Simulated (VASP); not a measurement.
A run of VASP 6.6.1:

INCAR

```
SYSTEM = AlCo
PREC = Accurate
ENCUT = 600
EDIFF = 1E-6
ISMEAR = -1
SIGMA = 0.05
LREAL = .FALSE.
LASPH = .TRUE.
NELM = 120
ALGO = Normal
ISIF = 2
LWAVE = .FALSE.
LCHARG = .FALSE.
GGA = PE
NBANDS = 13
GGA_COMPAT = .FALSE.
```

File KPOINTS:

```
regular mesh
0
G
  14 14 14
  0 0 0
```

Contents of POSCAR:

```
AlCo
1.0
    0.0000000000      2.3940657330      2.3940657330
    2.3940657330      0.0000000000      2.3940657330
    2.3940657330      2.3940657330      0.0000000000
Co Al
1 1
Direct
    0.0000000000      0.0000000000      0.0000000000
    0.5000000000      0.5000000000      0.5000000000
```

Potentials or basis: VASP PAW PBE potentials, release 64 (Co, Al).

Launch:

```bash
$ cat potpaw_PBE.64/Co/POTCAR potpaw_PBE.64/Al/POTCAR > POTCAR
$ mpirun -np 1 vasp_std > vasp.out
```

Hardware: 1 thread of Intel Xeon 8481C, with other jobs on the host.

Q: How long does it take, and how much memory?

A: It took 45 s on 1 thread of Intel Xeon 8481C, on a shared host, peak memory 0.19 GiB. Counts: scf iterations 12, k points 104.
